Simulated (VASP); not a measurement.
Set up this calculation in VASP 6.6.1, as the native input.

```
Task                   : single point
Functional             : PBE
Potentials or basis    : VASP PAW PBE potentials, release 64 (Lu, Ta_pv)
Cutoff                 : 520 eV
k mesh                 : 8 × 8 × 8
Occupations            : gaussian, width 0.1 eV
Spin                   : no spin polarisation
Dipole correction      : no
Further INCAR settings : ALGO = Fast; EDIFF = 1e-06; NBANDS = 56
```

The structure of LuTa2 lies in POSCAR:

```
LuTa2
1.0
    0.0000000000      4.0262949052      4.0262949052
    4.0262949052      0.0000000000      4.0262949052
    4.0262949052      4.0262949052      0.0000000000
Lu Ta
2 4
Direct
    0.5000000000      0.5000000000      0.5000000000
    0.7500000000      0.7500000000      0.7500000000
    0.1250000000      0.1250000000      0.1250000000
    0.6250000000      0.1250000000      0.1250000000
    0.1250000000      0.6250000000      0.1250000000
    0.1250000000      0.1250000000      0.6250000000
```

The cell was generated, and may not be a known phase.

One way to write it, as run:

INCAR

```
PREC     = Accurate       # precision mode
ENCUT    = 520            # plane-wave cutoff, eV
EDIFF    = 1E-6           # SCF threshold, eV
ISMEAR   = 0              # smearing method
SIGMA    = 0.1            # smearing width, eV
LREAL    = F              # projectors in reciprocal space
LASPH    = T              # aspherical terms in the spheres
NELM     = 60             # most SCF steps
ALGO     = Fast           # electronic algorithm
ISIF     = 2              # what is computed and relaxed
LWAVE    = F              # write WAVECAR
LCHARG   = F              # write CHGCAR
GGA      = PE             # functional
NBANDS   = 56             # bands
```

KPOINTS

```
Automatic mesh
0
Gamma
  8 8 8
```

Potentials or basis: VASP PAW PBE potentials, release 64 (Lu, Ta_pv).

Command:

```bash
$ cat potpaw_PBE.64/Lu/POTCAR potpaw_PBE.64/Ta_pv/POTCAR > POTCAR
$ mpirun -np 1 vasp_std > vasp.out
```

It gave:

The pressure is -0.1 GPa. The band gap on the k mesh is zero (bands 47 and 48 overlap by 0.90 eV).

Caveat: spin-orbit coupling is left out, which moves the levels of the heavy elements.

It took 19 min on 1 thread of Intel(R) Xeon(R) Platinum 8488C (Sapphire Rapids) (shared host), peak memory 0.37 GiB.
